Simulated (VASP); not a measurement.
# Ga3Se in VASP: a series of runs, part 2 of 2

VASP 6.6.1. The steps go on from the part before.

## Step 5: Single point, PBEsol (atoms moved at random)

INCAR

```
ALGO = Normal ; EDIFF = 1E-7
ENCUT = 520 ; GGA = PS
ISIF = 2 ; ISMEAR = -1
LASPH = True ; LCHARG = False
LREAL = False ; LWAVE = False
NBANDS = 30 ; NELM = 60
PREC = Accurate ; SIGMA = 0.05
```

KPOINTS

```
k-points
0
Gamma
  6 6 6
```

POSCAR

```
Ga3Se
1.0
    4.4324650000      0.0000000000      0.0000000000
    0.0000000000      4.4324650000      0.0000000000
    0.0000000000      0.0000000000      4.4324650000
Se Ga
1 3
Direct
    0.0009510000      0.0023570000      0.0027340000
    0.5122880000      0.4914970000     -0.0003980000
    0.5063790000      0.0011830000      0.4970060000
    0.0050230000      0.4984880000      0.4909640000
```

Potentials or basis: VASP PAW PBE potentials, release 64 (Se, Ga_d).

On the command line:

```sh
> cat potpaw_PBE.64/Se/POTCAR potpaw_PBE.64/Ga_d/POTCAR > POTCAR
> mpirun -np 1 vasp_std > vasp.out
```

OUTCAR:

```text
EDIFF = 1E-7
   ENCUT = 520
   GGA = PS
   ISIF = 2
   ISMEAR = -1
   LASPH = True
   LREAL = False
   NELM = 60
   PREC = Accurate

 ion  position               nearest neighbor table
   1  0.001  0.002  0.003-
   2  0.512  0.491  1.000-
   3  0.506  0.001  0.497-
   4  0.005  0.498  0.491-

  LATTYP: Found a simple cubic cell.
[... 988 lines left out ...]

  FORCE on cell =-STRESS in cart. coord.  units (eV):
  Direction    XX          YY          ZZ          XY          YZ          ZX
  --------------------------------------------------------------------------------------
  -------------------------------------------------------------------------------------
  Total       -1.9139014     -1.9182509     -1.9097561     -0.0034791      0.0001454      0.0064249
  in kB      -35.2122842    -35.2923068    -35.1360189     -0.0640086      0.0026746      0.1182058
  external PRESSURE =     -35.2135366 kB  Pullay stress =       0.0000000 kB

 VOLUME and BASIS-vectors are now :
 -----------------------------------------------------------------------------
  energy-cutoff  :      520.00
  volume of cell :       87.08
      direct lattice vectors                 reciprocal lattice vectors
     4.432465000  0.000000000  0.000000000     0.225608098  0.000000000  0.000000000
     0.000000000  4.432465000  0.000000000     0.000000000  0.225608098  0.000000000
     0.000000000  0.000000000  4.432465000     0.000000000  0.000000000  0.225608098

 POSITION                                       TOTAL-FORCE (eV/Angst)
 -----------------------------------------------------------------------------------
      0.00422      0.01045      0.01212         0.015302     -0.019028     -0.018216
      2.27070      2.17854      4.43070        -0.033356      0.039405     -0.048860
      2.24451      0.00524      2.20296        -0.023454     -0.048462      0.028525
      0.02226      2.20953      2.17618         0.041508      0.028085      0.038551
 -----------------------------------------------------------------------------------
    total drift:                                0.000288      0.000527     -0.000234

  FREE ENERGIE OF THE ION-ELECTRON SYSTEM (eV)
  ---------------------------------------------------
  free  energy   TOTEN  =       -13.9450470629 eV

  energy  without entropy=      -13.9344396865  energy(sigma->0) =      -13.93974337
```

OSZICAR:

```text
N       E                     dE             d eps       ncg     rms          rms(c)
DAV:   1     0.312980438414E+03    0.31298E+03   -0.21698E+04  6920   0.245E+03
DAV:   2     0.265758967625E+02   -0.28640E+03   -0.27784E+03  6876   0.522E+02
DAV:   3    -0.124418931142E+02   -0.39018E+02   -0.37662E+02  7844   0.140E+02
DAV:   4    -0.140625727658E+02   -0.16207E+01   -0.16040E+01  7750   0.290E+01
DAV:   5    -0.141014397567E+02   -0.38867E-01   -0.38841E-01  7696   0.449E+00    0.306E+00
DAV:   6    -0.139583931139E+02    0.14305E+00   -0.39073E-01  9066   0.704E+00    0.178E+00
DAV:   7    -0.139487065060E+02    0.96866E-02   -0.52515E-02  7574   0.137E+00    0.731E-01
DAV:   8    -0.139451702282E+02    0.35363E-02   -0.84096E-03  8268   0.697E-01    0.794E-02
DAV:   9    -0.139450368820E+02    0.13335E-03   -0.15349E-03  8264   0.358E-01    0.444E-02
DAV:  10    -0.139450432452E+02   -0.63633E-05   -0.16054E-04  8168   0.178E-01    0.293E-02
DAV:  11    -0.139450470219E+02   -0.37766E-05   -0.33702E-05  9108   0.123E-01    0.615E-03
DAV:  12    -0.139450470804E+02   -0.58513E-07   -0.57891E-06  8068   0.685E-02    0.320E-03
DAV:  13    -0.139450471326E+02   -0.52205E-07   -0.20469E-06  8376   0.114E-02    0.169E-03
DAV:  14    -0.139450470629E+02    0.69725E-07   -0.51678E-08  4622   0.887E-03
   1 F= -.13945047E+02 E0= -.13939743E+02  d E =-.106074E-01
```

stdout:

```text
POSCAR found type information on POSCAR SeGa
 POSCAR found :  2 types and       4 ions
 scaLAPACK will be used
 -----------------------------------------------------------------------------
|                                                                             |
|                                                                             |
|     You enforced a specific xc type in the INCAR file but a different       |
|     I HOPE YOU KNOW WHAT YOU ARE DOING!                                     |
|                                                                             |
 -----------------------------------------------------------------------------

 LDA part: xc-table for (Slater+PW92), standard interpolation
 POSCAR, INCAR and KPOINTS ok, starting setup
 FFT: planning ... GRIDC
 FFT: planning ... GRID_SOFT
 FFT: planning ... GRID
 WAVECAR not read
 entering main loop
```

Wall time 6.5 min (1 thread of Intel Xeon Platinum 8488C (Sapphire Rapids), shared host); peak memory 0.37 GiB.

Results:

- Free energy: -13.9450 eV
- Pressure: -3.5 GPa
- Largest force: 0.071 eV/Å

Forces on the atoms (eV/Å):
```
Se   0.015 -0.019 -0.018
Ga  -0.033  0.039 -0.049
Ga  -0.023 -0.048  0.029
Ga   0.042  0.028  0.039
```

Levels at points of the mesh, in eV from the Fermi level:
```tsv
k point	band 20	band 21	band 22	band 23	band 24	band 25	band 26	band 27
(0.00, 0.00, 0.00)	-3.72	-2.85	-2.83	1.61	1.61	1.61	4.38	4.39
(0.50, 0.00, 0.00)	-2.78	-2.16	-1.04	-0.27	-0.26	1.14	3.98	4.17
(0.00, 0.50, 0.00)	-2.79	-2.16	-1.05	-0.26	-0.26	1.15	3.98	4.17
(0.00, 0.00, 0.50)	-2.78	-2.16	-1.04	-0.27	-0.26	1.13	3.99	4.17
(0.50, 0.50, 0.00)	-2.16	-0.82	-0.70	-0.69	1.36	1.58	1.65	1.94
(0.00, 0.50, 0.50)	-2.16	-0.85	-0.70	-0.65	1.36	1.61	1.65	1.91
(0.50, 0.00, 0.50)	-2.16	-0.87	-0.70	-0.64	1.36	1.64	1.65	1.88
(0.50, 0.50, 0.50)	-4.85	-4.83	-4.74	-3.48	3.97	3.97	3.98	8.52
```

Caveat: the cell differs from its parent crystal (atoms moved at random); the PAW data sets were made with another functional, which shifts forces and pressure a little.

## Step 6: The runs side by side

```tsv
cell	gap on the mesh (eV)	pressure (GPa)
a = 4.342 Å, 4 atoms	none	-1.0
a = 4.403 Å, 4 atoms	none	-2.9
a = 4.519 Å, 4 atoms	none	-5.2
a = 4.432 Å, 4 atoms	none	-3.5
```

Alike in all rows: task single point; level PBEsol; potentials or basis VASP PAW PBE potentials, release 64 (Se, Ga_d); no spin polarisation; k mesh 6 × 6 × 6; cutoff (eV) 520; smearing fermi-dirac 0.05 eV.

Caveats: the PAW data sets were made with another functional, which shifts forces and pressure a little.

Absolute energies hang on the potentials; compare differences alone.
